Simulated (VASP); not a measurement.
# Ga3N (Pm-3m) in VASP: a series of runs

Ga3N is run at these levels: PBE; tasks: single point, relaxation of cell and atoms.

All numbers are computed with VASP 6.6.1; they aren't measurements. Logs are shortened: lines on timing, memory, paths and dates and some standing lists are left out, and cuts for length are marked.

## 1. The cell of the first run

Symmetry: Pm-3m, No. 221, cubic system. Conventional cell: a = 3.880 Å, b = 3.880 Å, c = 3.880 Å, α = 90.00°, β = 90.00°, γ = 90.00°. Ga (site symmetry 4/mmm) has 8 Ga at 2.74 Å and 4 N at 2.74 Å within 3.6 Å. N (site symmetry m-3m) has 12 Ga at 2.74 Å within 3.6 Å.

## 2. Single point, PBE

File INCAR:

```
SYSTEM = Ga3N
PREC = Accurate
ENCUT = 520
EDIFF = 1E-6
ISMEAR = 0
SIGMA = 0.1
LREAL = .False.
LASPH = .True.
NELM = 100
ALGO = Normal
ISIF = 2
LWAVE = .False.
LCHARG = .True.
GGA = PE
LELF = .True.
LVHAR = .True.
NBANDS = 30
```

File KPOINTS:

```
Automatic mesh
0
Gamma
  6 6 6
  0 0 0
```

File POSCAR:

```
Ga3N
1.0
    3.8802192666      0.0000000000      0.0000000000
    0.0000000000      3.8802192666      0.0000000000
    0.0000000000      0.0000000000      3.8802192666
Ga N
3 1
Direct
    0.0000000000      0.5000000000      0.5000000000
    0.5000000000      0.0000000000      0.5000000000
    0.5000000000      0.5000000000      0.0000000000
    0.0000000000      0.0000000000      0.0000000000
```

Potentials or basis: VASP PAW PBE potentials, release 64 (Ga_d, N).

On the command line:

```sh
> cat potpaw_PBE.64/Ga_d/POTCAR potpaw_PBE.64/N/POTCAR > POTCAR
> mpirun -np 1 vasp_std > vasp.out
```

OUTCAR:

```text
SYSTEM = Ga3N
   PREC = Accurate
   ENCUT = 520
   EDIFF = 1E-6
   ISMEAR = 0
   LREAL = .False.
   LASPH = .True.
   NELM = 100
   ISIF = 2
   GGA = PE

 ion  position               nearest neighbor table
   1  0.000  0.500  0.500-   2 2.74   3 2.74   3 2.74   2 2.74   2 2.74   3 2.74   3 2.74   2 2.74

   2  0.500  0.000  0.500-   1 2.74   3 2.74   3 2.74   1 2.74   3 2.74   3 2.74   1 2.74   1 2.74

   3  0.500  0.500  0.000-   1 2.74   2 2.74   1 2.74   2 2.74   2 2.74   2 2.74   1 2.74   1 2.74

   4  0.000  0.000  0.000-

  LATTYP: Found a simple cubic cell.
 ALAT       =     3.8802192666

  Lattice vectors:

 A1 = (   3.8802192666,   0.0000000000,   0.0000000000)
 A2 = (   0.0000000000,   3.8802192666,   0.0000000000)
 A3 = (   0.0000000000,   0.0000000000,   3.8802192666)

Analysis of symmetry for initial positions (statically):
=====================================================================
 Subroutine PRICEL returns:
 Original cell was already a primitive cell.

 Routine SETGRP: Setting up the symmetry group for a
 simple cubic supercell.

 Subroutine GETGRP returns: Found 48 space group operations
 (whereof 48 operations were pure point group operations)
 out of a pool of 48 trial point group operations.

The static configuration has the point symmetry O_h .

Analysis of symmetry for dynamics (positions and initial velocities):
=====================================================================
 Subroutine PRICEL returns:
 Original cell was already a primitive cell.

 Routine SETGRP: Setting up the symmetry group for a
 simple cubic supercell.

 Subroutine GETGRP returns: Found 48 space group operations
 (whereof 48 operations were pure point group operations)
 out of a pool of 48 trial point group operations.

The dynamic configuration has the point symmetry O_h .

 Subroutine INISYM returns: Found 48 space group operations
 (whereof 48 operations are pure point group operations),
 and found     1 'primitive' translations

----------------------------------------------------------------------------------------

                                     Primitive cell

  volume of cell :      58.4210

  direct lattice vectors                    reciprocal lattice vectors
     3.880219267  0.000000000  0.000000000     0.257717395  0.000000000  0.000000000
[... 84 lines left out ...]
   NELM   =    100;   NELMIN=  2; NELMDL= -5     # of ELM steps
   EDIFF  = 0.1E-05   stopping-criterion for ELM
   LREAL  =      F    real-space projection
   EDIFFG = 0.1E-04   stopping-criterion for IOM
   NSW    =      0    number of steps for IOM
   IBRION =     -1    ionic relax: 0-MD 1-quasi-New 2-CG
   NFREE  =      0    steps in history (QN), initial steepest desc. (CG)
   ISIF   =      2    stress and relaxation
   ISYM   =      2    0-nonsym 1-usesym 2-fastsym
   POTIM  = 0.5000    time-step for ionic-motion
   TEBEG  =    0.0;   TEEND  =   0.0 temperature during run
   PSTRESS=    0.0 pullay stress
   NELECT =      44.0000    total number of electrons
   NUPDOWN=      -1.0000    fix difference up-down
   EMIN   =  10.00;   EMAX   =-10.00  energy-range for DOS
   EFERMI =   0.00;   METHOD = LEGACY
   ISMEAR =     0;   SIGMA  =   0.10  broadening in eV -4-tet -1-fermi 0-gaus
   EFERMI_NEDOS =   21; number of points for ismear=-14 and -15
   IALGO  =     38    algorithm
   IMIX   =      4    mixing-type and parameters
     AMIX     =   0.40;   BMIX     =  1.00
     AMIX_MAG =   1.60;   BMIX_MAG =  1.00
  volume/ion in A,a.u.               =      14.61        98.56
  Fermi-wavevector in a.u.,A,eV,Ry     =   1.489485  2.814718 30.185415  2.218565
  Thomas-Fermi vector in A             =   2.602387
   LORBIT       =      0    0 simple, 1 ext, 2 COOP (PROOUT), +10 PAW based schemes
   GGA     = PE    functional components
   LHFCALC =     F    Hartree Fock is set to
   AEXX    =    0.0000 exact exchange contribution
   IVDW    =     0    specifies the selected vdW correction
   LEPSILON=     F    determine dielectric tensor
   LRPA    =     F    only Hartree local field effects (RPA)
 non-spin polarized calculation
 Gauss-broadening in eV      SIGMA  =   0.10
  energy-cutoff  :      520.00
  volume of cell :       58.42
 maximum number of plane-waves:      1596
 NGX is ok and might be reduce to    30

 number of electron      43.9999967 magnetization

 Free energy of the ion-electron system (eV)
  ---------------------------------------------------
  ext. energy  EPLUGINS =         0.00000000
  ---------------------------------------------------
  free energy    TOTEN  =       -13.71741701 eV

  energy without entropy =      -13.70535712  energy(sigma->0) =      -13.71138707

 E-fermi :   6.1525     XC(G=0): -11.6477

 val. band max:        6.0423223497   @ k =   0.3333   0.3333   0.1667
 cond. band min:       6.1795023954   @ k =   0.3333   0.3333   0.3333
 fundamental gap:      0.1371800457
 Fermi energy:         6.1524673092

 k-point     1 :       0.0000    0.0000    0.0000
  band No.  band energies     occupation
      1      -9.2069      2.00000
      2      -9.1138      2.00000
      3      -9.1138      2.00000
      4      -9.1138      2.00000
      5      -8.9451      2.00000
      6      -8.9451      2.00000
[... 649 lines left out ...]
     29      18.7706      0.00000
     30      19.7303      0.00000

------------------------ aborting loop because EDIFF is reached ----------------------------------------

  FORCE on cell =-STRESS in cart. coord.  units (eV):
  Direction    XX          YY          ZZ          XY          YZ          ZX
  --------------------------------------------------------------------------------------
  -------------------------------------------------------------------------------------
  Total        1.3277636      1.3277636      1.3277636      0.0000000      0.0000000     -0.0000000
  in kB       36.4135104     36.4135104     36.4135104      0.0000000      0.0000000     -0.0000000
  external PRESSURE =      36.4135104 kB  Pullay stress =       0.0000000 kB

 VOLUME and BASIS-vectors are now :
 -----------------------------------------------------------------------------
  energy-cutoff  :      520.00
  volume of cell :       58.42
      direct lattice vectors                 reciprocal lattice vectors
     3.880219267  0.000000000  0.000000000     0.257717395  0.000000000  0.000000000
     0.000000000  3.880219267  0.000000000     0.000000000  0.257717395  0.000000000
     0.000000000  0.000000000  3.880219267     0.000000000  0.000000000  0.257717395

 POSITION                                       TOTAL-FORCE (eV/Angst)
 -----------------------------------------------------------------------------------
      0.00000      1.94011      1.94011         0.000000      0.000000      0.000000
      1.94011      0.00000      1.94011         0.000000      0.000000      0.000000
      1.94011      1.94011      0.00000         0.000000      0.000000      0.000000
      0.00000      0.00000      0.00000         0.000000      0.000000      0.000000
 -----------------------------------------------------------------------------------
    total drift:                                0.000000      0.000000     -0.000000

  FREE ENERGIE OF THE ION-ELECTRON SYSTEM (eV)
  ---------------------------------------------------
  free  energy   TOTEN  =       -13.7174170057 eV

  energy  without entropy=      -13.7053571248  energy(sigma->0) =      -13.71138707
```

It took 31 s on 1 thread of Intel Xeon 8481C, shared host; peak memory 0.18 GiB.

Results:

```
Free energy            : -13.7174 eV
Pressure               : 3.6 GPa
Band gap on the k mesh : zero (bands 22 and 23 overlap by 4.88 eV)
```

Levels at points of the mesh, in eV from the Fermi level:
```csv
k point,band 19,band 20,band 21,band 22,band 23,band 24,band 25,band 26
"(0.00, 0.00, 0.00)",-3.48,-3.48,-0.98,-0.98,1.64,1.64,1.64,6.79
"(0.50, 0.00, 0.00)",-2.09,-2.09,-0.75,0.17,0.17,0.32,2.69,5.23
"(0.50, 0.50, 0.00)",-7.05,-1.44,-0.89,0.33,0.33,2.71,3.26,3.32
"(0.50, 0.50, 0.50)",-4.76,-4.76,-4.53,-4.53,-4.53,3.51,3.51,3.51
```

Caveat: the cell stands under pressure.

## 3. Single point, PBE

This run uses another cell than the first one, of 15.31 Å³/atom.

File INCAR:

```
SYSTEM = Ga3N
ALGO = Normal
EDIFF = 1E-6
ENCUT = 520
GGA = PE
ISIF = 2
ISMEAR = 0
LASPH = .TRUE.
LCHARG = .TRUE.
LELF = .TRUE.
LREAL = .FALSE.
LVHAR = .TRUE.
LWAVE = .FALSE.
NBANDS = 30
NELM = 60
PREC = Accurate
SIGMA = 0.1
```

File KPOINTS:

```
k-points
0
G
  12 12 12
  0 0 0
```

File POSCAR:

```
Ga3N
1.0
    3.9419581952      0.0000000000      0.0000000000
    0.0000000000      3.9419581952      0.0000000000
    0.0000000000      0.0000000000      3.9419581952
Ga N
3 1
Direct
    0.0000000000      0.5000000000      0.5000000000
    0.5000000000      0.0000000000      0.5000000000
    0.5000000000      0.5000000000      0.0000000000
    0.0000000000      0.0000000000      0.0000000000
```

Potentials or basis: VASP PAW PBE potentials, release 64 (Ga_d, N).

On the command line:

```sh
> cat potpaw_PBE.64/Ga_d/POTCAR potpaw_PBE.64/N/POTCAR > POTCAR
> mpirun -np 1 vasp_std > vasp.out
```

Run time: 2.1 min. Hardware: 1 thread of Intel Xeon 8481C, shared host; peak memory 0.26 GiB.

It converged, with:

```
Free energy            : -13.7725 eV
Pressure               : 0.1 GPa
Band gap on the k mesh : zero (bands 22 and 23 overlap by 4.76 eV)
```

Levels at points of the mesh, in eV from the Fermi level:
```tsv
k point	band 19	band 20	band 21	band 22	band 23	band 24	band 25	band 26
(0.00, 0.00, 0.00)	-3.21	-3.21	-1.06	-1.06	1.65	1.65	1.65	6.69
(0.50, 0.00, 0.00)	-1.90	-1.90	-0.64	0.10	0.27	0.27	2.76	5.10
(0.50, 0.50, 0.00)	-6.77	-1.28	-0.80	0.31	0.31	2.69	3.10	3.33
(0.50, 0.50, 0.50)	-4.46	-4.46	-4.43	-4.43	-4.43	3.42	3.42	3.42
```

## 4. Relaxation of cell and atoms, PBE

File INCAR:

```
PREC = Accurate
ENCUT = 600
EDIFF = 1E-6
ISMEAR = 0
SIGMA = 0.1
LREAL = False
LASPH = True
NELM = 100
ALGO = Normal
ISIF = 3
LWAVE = False
LCHARG = False
GGA = PE
IBRION = 2
NSW = 100
EDIFFG = -0.01
```

File KPOINTS:

```
Automatic mesh
0
Gamma
  12 12 12
```

File POSCAR:

```
Ga3N
1.0
    3.8802192666      0.0000000000      0.0000000000
    0.0000000000      3.8802192666      0.0000000000
    0.0000000000      0.0000000000      3.8802192666
Ga N
3 1
Direct
    0.0000000000      0.5000000000      0.5000000000
    0.5000000000      0.0000000000      0.5000000000
    0.5000000000      0.5000000000      0.0000000000
    0.0000000000      0.0000000000      0.0000000000
```

On the command line:

```sh
> cat potpaw_PBE.64/Ga_d/POTCAR potpaw_PBE.64/N/POTCAR > POTCAR
> mpirun -np 1 vasp_std > vasp.out
```

Wall time 2.5 min (1 thread of Intel Xeon 8481C, shared host); peak memory 0.27 GiB.

Results (log left out):

| Quantity | Value |
| --- | --- |
| Free energy | -13.7714 eV |
| Relaxed volume | 15.34 Å³/atom |
| Relaxed cell | a = 3.945 Å, b = 3.945 Å, c = 3.945 Å, α = 90.00°, β = 90.00°, γ = 90.00° |
| Space group after relaxing (to 0.1 Å) | Pm-3m (No. 221) |
| Energy gained by relaxing | 8.0 meV/atom |
| Ionic steps | 2 |
| Pressure after relaxing | -0.1 GPa |
| Band gap on the k mesh | zero (bands 22 and 23 overlap by 4.75 eV) |

Step by step:
```csv
step,energy change (eV),largest force (eV/Å),pressure (GPa),volume (Å³)
1,0.0000,0.0000,3.77,58.42
2,-0.0319,0.0000,-0.08,61.37
```

Final structure:
```cif
data_structure
_symmetry_space_group_name_H-M 'P 1'
_symmetry_Int_Tables_number 1
_cell_length_a 3.9445
_cell_length_b 3.9445
_cell_length_c 3.9445
_cell_angle_alpha 90.000
_cell_angle_beta 90.000
_cell_angle_gamma 90.000
_cell_volume 61.37
loop_
_atom_site_label
_atom_site_type_symbol
_atom_site_fract_x
_atom_site_fract_y
_atom_site_fract_z
_atom_site_occupancy
Ga1 Ga 0.00000 0.50000 0.50000 1
Ga2 Ga 0.50000 0.00000 0.50000 1
Ga3 Ga 0.50000 0.50000 0.00000 1
N1 N 0.00000 0.00000 0.00000 1
```

Levels at points of the mesh, in eV from the Fermi level:
```csv
k point,band 18,band 19,band 20,band 21,band 22,band 23,band 24,band 25,band 26
"(0.00, 0.00, 0.00)",-3.20,-3.20,-3.20,-1.06,-1.06,1.65,1.65,1.65,6.69
"(0.50, 0.00, 0.00)",-5.57,-1.89,-1.89,-0.63,0.09,0.28,0.28,2.76,5.10
"(0.50, 0.50, 0.00)",-6.76,-6.76,-1.28,-0.79,0.31,0.31,2.69,3.09,3.33
"(0.50, 0.50, 0.50)",-4.46,-4.46,-4.46,-4.41,-4.41,-4.41,3.42,3.42,3.42
```

## 5. Overview

```csv
task,cell,k mesh,cutoff (eV),gap on the mesh (eV),pressure (GPa)
single point,"a = 3.880 Å, 4 atoms",6 × 6 × 6,520,none,3.6
single point,"a = 3.942 Å, 4 atoms",12 × 12 × 12,520,none,0.1
relaxation of cell and atoms,"relaxed from a = 3.880 Å, 4 atoms",12 × 12 × 12,600,none,-0.1
```

Alike in all rows: level PBE; potentials or basis VASP PAW PBE potentials, release 64 (Ga_d, N); no spin polarisation; smearing gaussian 0.1 eV.

Caveats: the cell stands under pressure (at least some runs).

Total energies depend on the potentials used, so only differences within one code and one set of settings carry meaning.

The gap in the log of VASP goes by the Fermi energy; the results here count the filled bands.